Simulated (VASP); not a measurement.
The system is MoS2.

```xyz
6
Lattice="3.2154 0.0000 0.0000 -1.6077 2.7846 0.0000 0.0000 0.0000 15.3325" Properties=species:S:1:pos:R:3 pbc="T T T"
Mo    0.0000    1.8564    3.8331
Mo    1.6077    0.9282   11.4994
S     0.0000    1.8564    9.9218
S     1.6077    0.9282    2.2555
S     0.0000    1.8564   13.0771
S     1.6077    0.9282    5.4108
```

| Item | Value |
| --- | --- |
| Program | VASP 6.6.1 |
| Task | relaxation of shape and atoms at fixed volume |
| Functional | PBE |
| Potentials or basis | VASP PAW PBE potentials, release 64 (Mo_sv, S) |
| Cutoff | 600 eV |
| k mesh | 12 × 12 × 2 |
| Occupations | gaussian, width 0.02 eV |
| Spin | no spin polarisation |

At the start: pressure -3.2 GPa; volume 22.88 Å³/atom.

Where does the relaxation end?

Over 8 steps the energy falls by 6.5 meV/atom; space group P6_3/mmc (No. 194, to 0.1 Å) before and after.

The path:
| step | energy change (eV) | largest force (eV/Å) | pressure (GPa) | volume (Å³) |
| --- | --- | --- | --- | --- |
| 1 | 0.0000 | 0.4528 | -3.21 | 137.28 |
| 2 | -0.0207 | 0.0391 | -1.64 | 137.28 |
| 3 | -0.0207 | 0.0275 | -1.60 | 137.28 |
| 4 | -0.0329 | 0.0103 | -0.95 | 137.28 |
| 5 | -0.0391 | 0.0168 | -0.02 | 137.28 |
| 6 | -0.0391 | 0.0158 | -0.05 | 137.28 |
| 7 | -0.0391 | 0.0151 | -0.16 | 137.28 |
| 8 | -0.0391 | 0.0002 | -0.11 | 137.28 |

Final structure:
```yaml
crystal:
  lattice:
    - [3.18576, 0.00000, 0.00000]
    - [-1.59288, 2.75895, 0.00000]
    - [0.00000, 0.00000, 15.61922]
  atoms:
    - { symbol: Mo, position: [0.33333, 0.66667, 0.25000] }
    - { symbol: Mo, position: [0.66667, 0.33333, 0.75000] }
    - { symbol: S, position: [0.33333, 0.66667, 0.65001] }
    - { symbol: S, position: [0.66667, 0.33333, 0.15001] }
    - { symbol: S, position: [0.33333, 0.66667, 0.84999] }
    - { symbol: S, position: [0.66667, 0.33333, 0.34999] }
```

Caveat: this functional lacks dispersion, which binds layers or chains, so the pressure and a relaxed spacing across them are unreliable.

Timing: the PBE cell relaxation behind this (6 atoms in its input) needed 28 min of wall time on one MPI rank of virtual AMD Turin. The command was `mpirun -np 1 vasp_std > vasp.out`. The host was shared with other jobs.
